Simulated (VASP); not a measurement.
# CoSi2 (Fm-3m) in VASP: single point with PBE

Aim: the single point of CoSi2 with PBE.

All numbers are computed with VASP 6.6.1; they aren't measurements. Logs are shortened: lines on timing, memory, paths and dates and some standing lists are left out, and cuts for length are marked.

## (1) The cell of the first run

The structure is cubic, space group Fm-3m (No. 225). The conventional cell has a = 5.360 Å, b = 5.360 Å, c = 5.360 Å, α = 90.00°, β = 90.00°, γ = 90.00°. Within 3.1 Å of Co (site symmetry m-3m) lie 8 Si at 2.32 Å. Si (site symmetry -43m) has 4 Co at 2.32 Å and 6 Si at 2.68 Å within 3.1 Å.

## (2) Single point, PBE

INCAR

```
SYSTEM = CoSi2
PREC = Accurate ; ENCUT = 600
EDIFF = 1E-6 ; ISMEAR = 0
SIGMA = 0.1 ; LREAL = .False.
LASPH = .True. ; NELM = 120
ALGO = Normal ; ISIF = 2
LWAVE = .False. ; LCHARG = .False.
GGA = PE ; NBANDS = 16
GGA_COMPAT = .False.
```

KPOINTS

```
regular mesh
0
Gamma
  14 14 14
  0 0 0
```

POSCAR

```
CoSi2
1.0
    0.0000000000      2.6801658904      2.6801658904
    2.6801658904      0.0000000000      2.6801658904
    2.6801658904      2.6801658904      0.0000000000
Co Si
1 2
Direct
    0.0000000000      0.0000000000      0.0000000000
    0.2500000000      0.2500000000      0.2500000000
    0.7500000000      0.7500000000      0.7500000000
```

Potentials or basis: VASP PAW PBE potentials, release 64 (Co, Si).

Launch:

```sh
cat potpaw_PBE.64/Co/POTCAR potpaw_PBE.64/Si/POTCAR > POTCAR
mpirun -np 1 vasp_std > vasp.out
```

OUTCAR:

```text
SYSTEM = CoSi2
   PREC = Accurate
   ENCUT = 600
   EDIFF = 1E-6
   ISMEAR = 0
   LREAL = .False.
   LASPH = .True.
   NELM = 120
   ISIF = 2
   GGA = PE

 ion  position               nearest neighbor table
   1  0.000  0.000  0.000-   2 2.32   3 2.32   3 2.32   3 2.32   3 2.32   2 2.32   2 2.32   2 2.32

   2  0.250  0.250  0.250-   1 2.32   1 2.32   1 2.32   1 2.32   3 2.68   3 2.68   3 2.68   3 2.68
                             3 2.68   3 2.68
   3  0.750  0.750  0.750-   1 2.32   1 2.32   1 2.32   1 2.32   2 2.68   2 2.68   2 2.68   2 2.68
                             2 2.68   2 2.68

  LATTYP: Found a face centered cubic cell.
 ALAT       =     5.3603317808

  Lattice vectors:

 A1 = (   0.0000000000,   2.6801658904,   2.6801658904)
 A2 = (   2.6801658904,   0.0000000000,   2.6801658904)
 A3 = (   2.6801658904,   2.6801658904,   0.0000000000)

Analysis of symmetry for initial positions (statically):
=====================================================================
 Subroutine PRICEL returns:
 Original cell was already a primitive cell.

 Routine SETGRP: Setting up the symmetry group for a
 face centered cubic supercell.

 Subroutine GETGRP returns: Found 48 space group operations
 (whereof 48 operations were pure point group operations)
 out of a pool of 48 trial point group operations.

The static configuration has the point symmetry O_h .

Analysis of symmetry for dynamics (positions and initial velocities):
=====================================================================
 Subroutine PRICEL returns:
 Original cell was already a primitive cell.

 Routine SETGRP: Setting up the symmetry group for a
 face centered cubic supercell.

 Subroutine GETGRP returns: Found 48 space group operations
 (whereof 48 operations were pure point group operations)
 out of a pool of 48 trial point group operations.

The dynamic configuration has the point symmetry O_h .

 Subroutine INISYM returns: Found 48 space group operations
 (whereof 48 operations are pure point group operations),
 and found     1 'primitive' translations

----------------------------------------------------------------------------------------

                                     Primitive cell

  volume of cell :      38.5048

  direct lattice vectors                    reciprocal lattice vectors
     0.000000000  2.680165890  2.680165890    -0.186555616  0.186555616  0.186555616
     2.680165890  0.000000000  2.680165890     0.186555616 -0.186555616  0.186555616
     2.680165890  2.680165890  0.000000000     0.186555616  0.186555616 -0.186555616

  length of vectors
     3.790326952  3.790326952  3.790326952     0.323123806  0.323123806  0.323123806

  position of ions in fractional coordinates (direct lattice)
     0.000000000  0.000000000  0.000000000
     0.250000000  0.250000000  0.250000000
     0.750000000  0.750000000  0.750000000

  ion indices of the primitive-cell ions
   primitive index   ion index
                 1           1
                 2           2
                 3           3

----------------------------------------------------------------------------------------

 KPOINTS: regular mesh

Automatic generation of k-mesh.
 Grid dimensions read from file:
 generate k-points for:   14   14   14

 Generating k-lattice:

  Cartesian coordinates                     Fractional coordinates (reciprocal lattice)
    -0.013325401  0.013325401  0.013325401     0.071428571  0.000000000  0.000000000
     0.013325401 -0.013325401  0.013325401     0.000000000  0.071428571  0.000000000
     0.013325401  0.013325401 -0.013325401     0.000000000  0.000000000  0.071428571

  Length of vectors
     0.023080272  0.023080272  0.023080272

  Shift w.r.t. Gamma in fractional coordinates (k-lattice)
     0.000000000  0.000000000  0.000000000

 Subroutine IBZKPT returns following result:
 ===========================================

 Found    104 irreducible k-points:

 Following reciprocal coordinates:
            Coordinates               Weight
  0.000000  0.000000  0.000000      1.000000
  0.071429  0.000000  0.000000      8.000000
  0.142857  0.000000  0.000000      8.000000
  0.214286  0.000000  0.000000      8.000000
  0.285714  0.000000  0.000000      8.000000
  0.357143  0.000000  0.000000      8.000000
[... 16 lines left out ...]
  0.214286  0.142857  0.000000     24.000000
  0.285714  0.142857  0.000000     24.000000
 [... further k-points ...]
   k-points           NKPTS =    104   k-points in BZ     NKDIM =    104   number of bands    NBANDS=     16
   number of dos      NEDOS =    301   number of ions     NIONS =      3
   total plane-waves  NPLWV =  27000
   dimension x,y,z NGX =    30 NGY =   30 NGZ =   30
   dimension x,y,z NGXF=    60 NGYF=   60 NGZF=   60
   ions per type =               1   2
   NGX,Y,Z   is equivalent  to a cutoff of  13.16, 13.16, 13.16 a.u.
   NGXF,Y,Z  is equivalent  to a cutoff of  26.32, 26.32, 26.32 a.u.
 SYSTEM =  CoSi2
   PREC   = accura    normal or accurate (medium, high low for compatibility)
   ISTART =      0    job   : 0-new  1-cont  2-samecut
   ICHARG =      2    charge: 1-file 2-atom 10-const
   ISPIN  =      1    spin polarized calculation?
   LNONCOLLINEAR =      F non collinear calculations
   LSORBIT =      F    spin-orbit coupling
   LASPH  =      T    aspherical Exc in radial PAW
   ENCUT  =  600.0 eV  44.10 Ry    6.64 a.u.   7.57  7.57  7.57*2*pi/ulx,y,z
   NELM   =    120;   NELMIN=  2; NELMDL= -5     # of ELM steps
   EDIFF  = 0.1E-05   stopping-criterion for ELM
   LREAL  =      F    real-space projection
   EDIFFG = 0.1E-04   stopping-criterion for IOM
   NSW    =      0    number of steps for IOM
   IBRION =     -1    ionic relax: 0-MD 1-quasi-New 2-CG
   NFREE  =      0    steps in history (QN), initial steepest desc. (CG)
   ISIF   =      2    stress and relaxation
   ISYM   =      2    0-nonsym 1-usesym 2-fastsym
   POTIM  = 0.5000    time-step for ionic-motion
   TEBEG  =    0.0;   TEEND  =   0.0 temperature during run
   PSTRESS=    0.0 pullay stress
   NELECT =      17.0000    total number of electrons
   NUPDOWN=      -1.0000    fix difference up-down
   EMIN   =  10.00;   EMAX   =-10.00  energy-range for DOS
   EFERMI =   0.00;   METHOD = LEGACY
   ISMEAR =     0;   SIGMA  =   0.10  broadening in eV -4-tet -1-fermi 0-gaus
   EFERMI_NEDOS =   21; number of points for ismear=-14 and -15
   IALGO  =     38    algorithm
   IMIX   =      4    mixing-type and parameters
     AMIX     =   0.40;   BMIX     =  1.00
     AMIX_MAG =   1.60;   BMIX_MAG =  1.00
  volume/ion in A,a.u.               =      12.83        86.61
  Fermi-wavevector in a.u.,A,eV,Ry     =   1.246578  2.355691 21.142865  1.553957
  Thomas-Fermi vector in A             =   2.380749
   LORBIT       =      0    0 simple, 1 ext, 2 COOP (PROOUT), +10 PAW based schemes
   GGA     = PE    functional components
   LHFCALC =     F    Hartree Fock is set to
   AEXX    =    0.0000 exact exchange contribution
   IVDW    =     0    specifies the selected vdW correction
   LEPSILON=     F    determine dielectric tensor
   LRPA    =     F    only Hartree local field effects (RPA)
 non-spin polarized calculation
 Gauss-broadening in eV      SIGMA  =   0.10
  energy-cutoff  :      600.00
  volume of cell :       38.50
 maximum number of plane-waves:      1308
   NGX = 15   NGY = 15   NGZ = 15

 number of electron      17.0000005 magnetization

 Free energy of the ion-electron system (eV)
  ---------------------------------------------------
  ext. energy  EPLUGINS =         0.00000000
  ---------------------------------------------------
  free energy    TOTEN  =       -19.29732002 eV

  energy without entropy =      -19.29215376  energy(sigma->0) =      -19.29473689

 E-fermi :  10.0719     XC(G=0): -11.7351

 val. band max:       10.0690378750   @ k =   0.4286   0.2143   0.0714
 cond. band min:      10.0896791939   @ k =   0.3571   0.0714   0.0000
 fundamental gap:      0.0206413189
 Fermi energy:        10.0719057261

 k-point     1 :       0.0000    0.0000    0.0000
  band No.  band energies     occupation
      1      -3.0456      2.00000
      2       5.9938      2.00000
      3       5.9938      2.00000
      4       5.9938      2.00000
      5       8.1614      2.00000
      6       8.1614      2.00000
[... 8 lines left out ...]
     15      15.7173      0.00000
     16      15.7173      0.00000

 k-point     2 :       0.0714    0.0000    0.0000
  band No.  band energies     occupation
      1      -2.9683      2.00000
      2       5.7981      2.00000
      3       6.0216      2.00000
      4       6.0216      2.00000
      5       8.1377      2.00000
      6       8.1377      2.00000
[... 8 lines left out ...]
     15      15.4530      0.00000
     16      15.5728      0.00000

 k-point     3 :       0.1429    0.0000    0.0000
  band No.  band energies     occupation
      1      -2.7372      2.00000
      2       5.2654      2.00000
      3       6.0999      2.00000
      4       6.0999      2.00000
      5       8.0807      2.00000
      6       8.0807      2.00000
[... 8 lines left out ...]
     15      15.4066      0.00000
     16      15.9915      0.00000

 k-point     4 :       0.2143    0.0000    0.0000
  band No.  band energies     occupation
      1      -2.3557      2.00000
      2       4.4942      2.00000
      3       6.2127      2.00000
      4       6.2127      2.00000
      5       8.0282      2.00000
      6       8.0282      2.00000
[... 8 lines left out ...]
     15      16.2120      0.00000
     16      17.0467      0.00000
[... 324 lines left out ...]
 k-point    22 :       0.1429    0.1429    0.0000
  band No.  band energies     occupation
      1      -2.6345      2.00000
      2       5.3512      2.00000
      3       6.0145      2.00000
      4       6.0145      2.00000
      5       7.7611      2.00000
      6       8.2635      2.00000
[... 8 lines left out ...]
     15      16.5175      0.00000
     16      16.5175      0.00000

 k-point    23 :       0.2143    0.1429    0.0000
  band No.  band energies     occupation
      1      -2.3545      2.00000
      2       4.9138      2.00000
      3       6.0518      2.00000
      4       6.0919      2.00000
      5       7.5375      2.00000
      6       8.3004      2.00000
[... 8 lines left out ...]
     15      17.3807      0.00000
     16      17.4910      0.00000

 k-point    24 :       0.2857    0.1429    0.0000
  band No.  band energies     occupation
      1      -1.9270      2.00000
      2       4.2167      2.00000
      3       6.1296      2.00000
      4       6.2051      2.00000
      5       7.3374      2.00000
      6       8.3375      2.00000
[... 8 lines left out ...]
     15      18.3818      0.00000
     16      18.6318      0.00000

 [... further k-points ...]
[... 5 lines left out ...]
  --------------------------------------------------------------------------------------
  -------------------------------------------------------------------------------------
  Total       -0.0713242     -0.0713242     -0.0713242     -0.0000000     -0.0000000      0.0000000
  in kB       -2.9677839     -2.9677839     -2.9677839     -0.0000000     -0.0000000      0.0000000
  external PRESSURE =      -2.9677839 kB  Pullay stress =       0.0000000 kB

 VOLUME and BASIS-vectors are now :
 -----------------------------------------------------------------------------
  energy-cutoff  :      600.00
  volume of cell :       38.50
      direct lattice vectors                 reciprocal lattice vectors
     0.000000000  2.680165890  2.680165890    -0.186555616  0.186555616  0.186555616
     2.680165890  0.000000000  2.680165890     0.186555616 -0.186555616  0.186555616
     2.680165890  2.680165890  0.000000000     0.186555616  0.186555616 -0.186555616

 POSITION                                       TOTAL-FORCE (eV/Angst)
 -----------------------------------------------------------------------------------
      0.00000      0.00000      0.00000        -0.000000     -0.000000      0.000000
      1.34008      1.34008      1.34008         0.000000      0.000000      0.000000
      4.02025      4.02025      4.02025        -0.000000     -0.000000     -0.000000
 -----------------------------------------------------------------------------------
    total drift:                                0.000000     -0.000000     -0.000000

  FREE ENERGIE OF THE ION-ELECTRON SYSTEM (eV)
  ---------------------------------------------------
  free  energy   TOTEN  =       -19.2973200229 eV

  energy  without entropy=      -19.2921537625  energy(sigma->0) =      -19.29473689
```

It took 65 s on 1 thread of Intel Xeon 8481C, shared host; peak memory 0.22 GiB.

Results:

```yaml
Free_energy: -19.2973 eV
Pressure: -0.3 GPa
Band_gap_on_the_k_mesh: zero (an odd number of electrons rules out a gap without spin polarisation)
```

Caveat: an odd number of electrons without spin polarisation forces a metal; a magnetic or distorted state may lie lower. Spin polarisation is off, so any magnetic state and its effect on volume and gap are missing.

The gap in the log of VASP goes by the Fermi energy; the results here count the filled bands.